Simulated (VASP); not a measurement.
# PbS in VASP: single point with PBE

Aim: the single point of PbS with PBE.

All numbers are computed with VASP 6.6.1; they aren't measurements. Logs are shortened: lines on timing, memory, paths and dates and some standing lists are left out, and cuts for length are marked.

## 1. The cell of the first run

The cell holds a slab with vacuum, 4 atoms: a = 4.246 Å, b = 4.246 Å, c = 11.132 Å, α = 94.02°, β = 94.02°, γ = 90.05°.

## 2. Single point, PBE, non-collinear spin, zero start, spin-orbit coupling

File INCAR:

```
PREC     = Accurate       # precision mode
ENCUT    = 520            # plane-wave cutoff, eV
EDIFF    = 1E-7           # SCF threshold, eV
ISMEAR   = 0              # smearing method
SIGMA    = 0.05           # smearing width, eV
LREAL    = False          # projectors in reciprocal space
LASPH    = True           # aspherical terms in the spheres
NELM     = 150            # most SCF steps
ALGO     = Normal         # electronic algorithm
ISIF     = 2              # what is computed and relaxed
LWAVE    = False          # write WAVECAR
LCHARG   = False          # write CHGCAR
MAGMOM   = 0 0 0 0 0 0 0 0 0 0 0 0 # initial moments
LORBIT   = 11             # projections on sites
LSORBIT  = True           # spin-orbit coupling
GGA_COMPAT= False        
LORBMOM  = True         
GGA      = PE             # functional
NBANDS   = 54             # bands
KPAR     = 2
```

File KPOINTS:

```
regular mesh
0
Gamma
  6 6 4
```

File POSCAR:

```
PbS
1.0
    3.0010578035     -3.0036760374     -0.0001027156
    3.0010578035      3.0036760374     -0.0001027156
   -1.1027019918      0.0000000000     11.0770429180
Pb S
2 2
Direct
    0.7734373237      0.7734373237      0.6269512886
    0.2265626763      0.2265626763      0.3730487114
    0.2712708833      0.2712708833      0.6159437421
    0.7287291167      0.7287291167      0.3840562579
```

Potentials or basis: VASP PAW PBE potentials, release 64 (Pb_d, S).

On the command line:

```
> cat potpaw_PBE.64/Pb_d/POTCAR potpaw_PBE.64/S/POTCAR > POTCAR
> mpirun -np 2 vasp_ncl > vasp.out
```

OUTCAR:

```text
PREC = Accurate
   ENCUT = 520
   EDIFF = 1E-7
   ISMEAR = 0
   LREAL = False
   LASPH = True
   NELM = 150
   ISIF = 2
   LORBIT = 11
   LSORBIT = True
   GGA = PE

 ion  position               nearest neighbor table
   1  0.773  0.773  0.627-   4 2.69   3 3.00   3 3.00   3 3.01   3 3.01   2 4.11   2 4.11   2 4.11
                             2 4.11
   2  0.227  0.227  0.373-   3 2.69   4 3.00   4 3.00   4 3.01   4 3.01   1 4.11   1 4.11   1 4.11
                             1 4.11
   3  0.271  0.271  0.616-   2 2.69   1 3.00   1 3.00   1 3.01   1 3.01
   4  0.729  0.729  0.384-   1 2.69   2 3.00   2 3.00   2 3.01   2 3.01

  LATTYP: Found a base centered monoclinic cell.
 ALAT       =     6.0021156105
 B/A-ratio  =     1.0008724364
 C/A-ratio  =     1.8546450027
 COS(beta)  =    -0.0990928458

  Lattice vectors:

 A1 = (   3.0010578035,  -3.0036760374,  -0.0001027156)
 A2 = (   3.0010578035,   3.0036760374,  -0.0001027156)
 A3 = (  -1.1027019918,   0.0000000000,  11.0770429180)

Analysis of symmetry for initial positions (statically):
=====================================================================
 Subroutine PRICEL returns:
 Original cell was already a primitive cell.

 Routine SETGRP: Setting up the symmetry group for a
 base centered monoclinic supercell.

 Subroutine GETGRP returns: Found  4 space group operations
 (whereof  4 operations were pure point group operations)
 out of a pool of  4 trial point group operations.

The static configuration has the point symmetry C_2h.

Analysis of symmetry for dynamics (positions and initial velocities):
=====================================================================
 Subroutine PRICEL returns:
 Original cell was already a primitive cell.

 Routine SETGRP: Setting up the symmetry group for a
 base centered monoclinic supercell.

 Subroutine GETGRP returns: Found  4 space group operations
 (whereof  4 operations were pure point group operations)
 out of a pool of  4 trial point group operations.

The dynamic configuration has the point symmetry C_2h.

Analysis of structural, dynamic, and magnetic symmetry:
=====================================================================
 Subroutine PRICEL returns:
 Original cell was already a primitive cell.

 Routine SETGRP: Setting up the symmetry group for a
 base centered monoclinic supercell.

 Subroutine GETGRP returns: Found  4 space group operations
 (whereof  4 operations were pure point group operations)
 out of a pool of  4 trial point group operations.

The overall configuration has the point symmetry C_2h.

 Subroutine INISYM returns: Found  4 space group operations
 (whereof  4 operations are pure point group operations),
 and found     1 'primitive' translations

----------------------------------------------------------------------------------------

                                     Primitive cell

  volume of cell :     199.7008

  direct lattice vectors                    reciprocal lattice vectors
     3.001057804 -3.003676037 -0.000102716     0.166608488 -0.166462692  0.016585610
     3.001057804  3.003676037 -0.000102716     0.166608488  0.166462692  0.016585610
    -1.102701992  0.000000000 11.077042918     0.000003090  0.000000000  0.090277109

  length of vectors
     4.245988423  4.245988423 11.131793723     0.236100188  0.236100188  0.090277109

  position of ions in fractional coordinates (direct lattice)
     0.773437324  0.773437324  0.626951289
     0.226562676  0.226562676  0.373048711
     0.271270883  0.271270883  0.615943742
     0.728729117  0.728729117  0.384056258

  ion indices of the primitive-cell ions
   primitive index   ion index
                 1           1
                 2           2
                 3           3
                 4           4

[... 118 lines left out ...]
  ext. energy  EPLUGINS =         0.00000000
  ---------------------------------------------------
  free energy    TOTEN  =       -18.09288473 eV

  energy without entropy =      -18.09288473  energy(sigma->0) =      -18.09288473

 E-fermi :   0.4906     XC(G=0):  -5.9668

 val. band max:        0.2707341618   @ k =   0.3333   0.0000   0.5000
 cond. band min:       2.0521249604   @ k =   0.5000   0.0000   0.5000
 fundamental gap:      1.7813907985
 Fermi energy:         0.4905731520

 k-point     1 :       0.0000    0.0000    0.0000
  band No.  band energies     occupation
      1     -17.1695      1.00000
      2     -17.1695      1.00000
      3     -17.1652      1.00000
      4     -17.1652      1.00000
      5     -17.1583      1.00000
      6     -17.1583      1.00000
[... 1309 lines left out ...]
     51       5.5936      0.00000
     52       5.5936      0.00000

 [... further k-points ...]

 [bands above 52 left out]

------------------------ aborting loop because EDIFF is reached ----------------------------------------

  FORCE on cell =-STRESS in cart. coord.  units (eV):
  Direction    XX          YY          ZZ          XY          YZ          ZX
  --------------------------------------------------------------------------------------
  -------------------------------------------------------------------------------------
  Total        0.0251319     -0.0347017     -0.2718776      0.0000000      0.0000000      0.0005547
  in kB        0.2016303     -0.2784078     -2.1812441      0.0000000      0.0000000      0.0044505
  external PRESSURE =      -0.7526739 kB  Pullay stress =       0.0000000 kB

 VOLUME and BASIS-vectors are now :
 -----------------------------------------------------------------------------
  energy-cutoff  :      520.00
  volume of cell :      199.70
      direct lattice vectors                 reciprocal lattice vectors
     3.001057804 -3.003676037 -0.000102716     0.166608488 -0.166462692  0.016585610
     3.001057804  3.003676037 -0.000102716     0.166608488  0.166462692  0.016585610
    -1.102701992  0.000000000 11.077042918     0.000003090  0.000000000  0.090277109

 POSITION                                       TOTAL-FORCE (eV/Angst)
 -----------------------------------------------------------------------------------
      3.95092      0.00000      6.94461        -0.000462      0.000000     -0.037495
      0.94849      0.00000      4.13223         0.000462      0.000000      0.037495
      0.94900      0.00000      6.82278         0.000387      0.000000     -0.046421
      3.95042      0.00000      4.25406        -0.000387      0.000000      0.046421
 -----------------------------------------------------------------------------------
    total drift:                                0.000000      0.000000     -0.000000

  FREE ENERGIE OF THE ION-ELECTRON SYSTEM (eV)
  ---------------------------------------------------
  free  energy   TOTEN  =       -18.0928847272 eV

  energy  without entropy=      -18.0928847272  energy(sigma->0) =      -18.09288473

 orbital moment (x)

 # of ion     p       d       tot
 ----------------------------------------
  1         0.000   0.000   0.000
  2         0.000   0.000   0.000
  3         0.000   0.000   0.000
  4         0.000   0.000   0.000
 ----------------------------------------
            0.000   0.000   0.000

 orbital moment (y)

 # of ion     p       d       tot
 ----------------------------------------
  1         0.000   0.000   0.000
  2         0.000   0.000   0.000
  3         0.000   0.000   0.000
  4         0.000   0.000   0.000
 ----------------------------------------
            0.000   0.000   0.000

 orbital moment (z)

 # of ion     p       d       tot
 ----------------------------------------
  1         0.000   0.000   0.000
  2         0.000   0.000   0.000
  3         0.000   0.000   0.000
  4         0.000   0.000   0.000
 ----------------------------------------
            0.000   0.000   0.000

 Spin-Orbit-Coupling matrix elements

 Ion:    1  E_soc:     -0.8179199
 l=   1
     0.0000000    -0.0723159    -0.0640302
    -0.0723159     0.0000000    -0.0723556
    -0.0640302    -0.0723556     0.0000000
 l=   2
     0.0000000    -0.0134328     0.0000000    -0.0134330    -0.0532016
    -0.0134328     0.0000000    -0.0400824    -0.0134372    -0.0132949
     0.0000000    -0.0400824     0.0000000    -0.0400820     0.0000000
    -0.0134330    -0.0134372    -0.0400820     0.0000000    -0.0132944
    -0.0532016    -0.0132949     0.0000000    -0.0132944     0.0000000
 l=   3
     0.0000000     0.0000000     0.0000000     0.0000000     0.0000000     0.0000000     0.0000000
     0.0000000     0.0000000     0.0000000     0.0000000     0.0000000     0.0000000     0.0000000
     0.0000000     0.0000000     0.0000000     0.0000000     0.0000000     0.0000000     0.0000000
     0.0000000     0.0000000     0.0000000     0.0000000     0.0000000     0.0000000     0.0000000
[... 49 lines left out ...]
 l=   2
     0.0000000     0.0000000     0.0000000     0.0000000     0.0000000
     0.0000000     0.0000000     0.0000000     0.0000000     0.0000000
     0.0000000     0.0000000     0.0000000     0.0000000     0.0000000
     0.0000000     0.0000000     0.0000000     0.0000000     0.0000000
     0.0000000     0.0000000     0.0000000     0.0000000     0.0000000
 l=   3
     0.0000000     0.0000000     0.0000000     0.0000000     0.0000000     0.0000000     0.0000000
     0.0000000     0.0000000     0.0000000     0.0000000     0.0000000     0.0000000     0.0000000
     0.0000000     0.0000000     0.0000000     0.0000000     0.0000000     0.0000000     0.0000000
     0.0000000     0.0000000     0.0000000     0.0000000     0.0000000     0.0000000     0.0000000
     0.0000000     0.0000000     0.0000000     0.0000000     0.0000000     0.0000000     0.0000000
     0.0000000     0.0000000     0.0000000     0.0000000     0.0000000     0.0000000     0.0000000
     0.0000000     0.0000000     0.0000000     0.0000000     0.0000000     0.0000000     0.0000000

 total charge

# of ion       s       p       d       tot
------------------------------------------
    1        1.454   0.558   9.843  11.855
    2        1.454   0.558   9.843  11.855
    3        1.350   2.333   0.000   3.683
    4        1.350   2.333   0.000   3.683
--------------------------------------------------
tot          5.609   5.782  19.685  31.076

 magnetization (x)

# of ion       s       p       d       tot
------------------------------------------
    1        0.000   0.000   0.000   0.000
    2        0.000   0.000   0.000   0.000
    3        0.000   0.000   0.000   0.000
    4        0.000   0.000   0.000   0.000
--------------------------------------------------
tot          0.000   0.000   0.000   0.000

 magnetization (y)

# of ion       s       p       d       tot
------------------------------------------
    1       -0.000  -0.000   0.000  -0.000
    2       -0.000  -0.000   0.000  -0.000
    3       -0.000   0.000   0.000   0.000
    4       -0.000   0.000   0.000   0.000
--------------------------------------------------
tot         -0.000  -0.000   0.000  -0.000

 magnetization (z)

# of ion       s       p       d       tot
------------------------------------------
    1        0.000   0.000   0.000   0.000
    2        0.000   0.000   0.000   0.000
    3        0.000   0.000   0.000   0.000
    4        0.000   0.000   0.000   0.000
--------------------------------------------------
tot          0.000   0.000   0.000   0.000
```

Wall time 5.8 min (2 MPI ranks of Intel Xeon 6975P-C (Granite Rapids), shared host); peak memory 1.1 GiB.

What came out:

```yaml
Free_energy: -18.0929 eV
Largest_force: 0.046 eV/Å
Net_moment: 0.00 μB per cell
Valence_electrons_inside_the_program's_atomic_spheres: Pb 11.86; S 3.68
```

Forces in eV/Å, atoms in the order of the input:
```
Pb   0.000  0.000 -0.037
Pb   0.000  0.000  0.037
S    0.000  0.000 -0.046
S    0.000  0.000  0.046
```

Moments on the atoms (μB; x, y, z):
```
Pb  0.00 0.00 0.00
Pb  0.00 0.00 0.00
S   0.00 0.00 0.00
S   0.00 0.00 0.00
```

Caveat: there is no dipole correction, which matters where the two faces differ.
